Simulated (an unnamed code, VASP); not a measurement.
## Two plane-wave programs on Mo

```
Mo
1.0
     2.95387    0.00000    0.00000
     0.00000    4.17740    0.00000
     0.00000    0.00000   28.24545
Mo
8
Direct
  0.50000 0.00000 0.51965
  0.00000 0.50000 0.52893
  0.00000 0.00000 0.60591
  0.50000 0.50000 0.60669
  0.50000 0.00000 0.68773
  0.00000 0.50000 0.68767
  0.00000 0.00000 0.76801
  0.50000 0.50000 0.76655
```

Alike in both runs: task single point; functional LDA; k mesh 12 × 8 × 1; occupations methfessel-paxton of order 1, width 0.1 eV; no spin polarisation.

|  | VASP | unnamed code |
| --- | --- | --- |
| version | VASP 6.6.1 | unnamed code |
| potentials or method | VASP PAW LDA potentials, release 64 (Mo_sv), cutoff 520 eV | scalar-relativistic, plane waves, PAW |
| valence electrons in the cell | 112 | 112 |

```csv
,VASP,unnamed code,unnamed code less VASP
gap on the k mesh at the Fermi level (eV),none,none,-
rms of the force components (eV/Å),0.231,0.238,+0.0074
```

LDA's correlation is that of Perdew and Zunger in VASP and of Perdew and Wang (1992) in the unnamed code. Atom by atom the forces differ by 0.023 eV/Å (rms over components). A gap of «none» marks a metal or a gap that the smearing closes. The unnamed code's warnings: xc potential rough in thin density.

Run times:

- unnamed code: 14 s of wall time on 4 threads of an Intel Xeon 6975P-C (Granite Rapids), started by `dft run input.yaml --threads 4 --pin off --max-ram 10240MiB --backend cpu --events-out ev --progress --plain --runs-dir out`.

Each run was timed once on a shared host, so it is rough. A run may also have computed things that aren't shown. The unnamed code was a development build. These times show the scale of the cost.
